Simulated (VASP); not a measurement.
Write the native input for VASP 6.6.1 that does the following.

- Task: single point
- Functional: HSE06
- Potentials or basis: VASP PAW PBE potentials, release 64 (Ta_pv, Te)
- Cutoff: 520 eV
- k mesh: 4 × 4 × 4
- Occupations: fermi-dirac, width 0.05 eV
- Spin: no spin polarisation
- Dipole correction: no
- Grid for exact exchange (PRECFOCK): Normal
- Further INCAR settings: ALGO = Normal; EDIFF = 1e-06; NBANDS = 16
- Share of exact exchange: 0.25
- Screening parameter: 0.2079 1/Å

TaTe:

```xyz
2
Lattice="3.3503 0.0000 0.0000 0.0000 3.3503 0.0000 0.0000 0.0000 3.3503" Properties=species:S:1:pos:R:3 pbc="T T T"
Ta    1.6751    1.6751    1.6751
Te    0.0000    0.0000    0.0000
```

The input as run:

POSCAR

```
TaTe
1.0
    3.3502726546      0.0000000000      0.0000000000
    0.0000000000      3.3502726546      0.0000000000
    0.0000000000      0.0000000000      3.3502726546
Ta Te
1 1
Direct
    0.5000000000      0.5000000000      0.5000000000
    0.0000000000      0.0000000000      0.0000000000
```

INCAR.step1

```
PREC = Accurate ; ENCUT = 520
EDIFF = 1E-5 ; ISMEAR = -1
SIGMA = 0.05 ; LREAL = F
LASPH = T ; NELM = 100
ALGO = Normal ; ISIF = 2
LWAVE = T ; NBANDS = 16
GGA = PE
```

INCAR.step2

```
PREC = Accurate ; ENCUT = 520
EDIFF = 1E-6 ; ISMEAR = -1
SIGMA = 0.05 ; LREAL = F
LASPH = T ; NELM = 100
ALGO = Normal ; ISIF = 2
LWAVE = F ; LCHARG = T
GGA = PE ; LHFCALC = T
HFSCREEN = 0.2079 ; PRECFOCK = Normal
LELF = T ; LVHAR = T
NBANDS = 16 ; ISTART = 1
```

KPOINTS

```
regular mesh
0
Gamma
  4 4 4
```

Potentials or basis: VASP PAW PBE potentials, release 64 (Ta_pv, Te).

Run with:

```console
$ cat potpaw_PBE.64/Ta_pv/POTCAR potpaw_PBE.64/Te/POTCAR > POTCAR
$ cp INCAR.step1 INCAR
$ mpirun -np 1 vasp_std > vasp.out
$ cp INCAR.step2 INCAR
$ mpirun -np 1 vasp_std > vasp.out
```

Results of the run:

The pressure is 4.4 GPa and the band gap on the k mesh is zero (an odd number of electrons rules out a gap without spin polarisation).

Caveat: the k points lie up to 0.47 Å⁻¹ apart, too coarse for converged energies and pressures of a metal; the PAW data sets were made with another functional, which shifts forces and pressure a little; spin-orbit coupling is left out, which moves the levels of the heavy elements; an odd number of electrons without spin polarisation forces a metal; a magnetic or distorted state may lie lower.

Wall time 4.6 min on 1 thread of AMD EPYC 9R45 96-Core Processor (Zen 5) (shared host), peak memory 0.23 GiB.
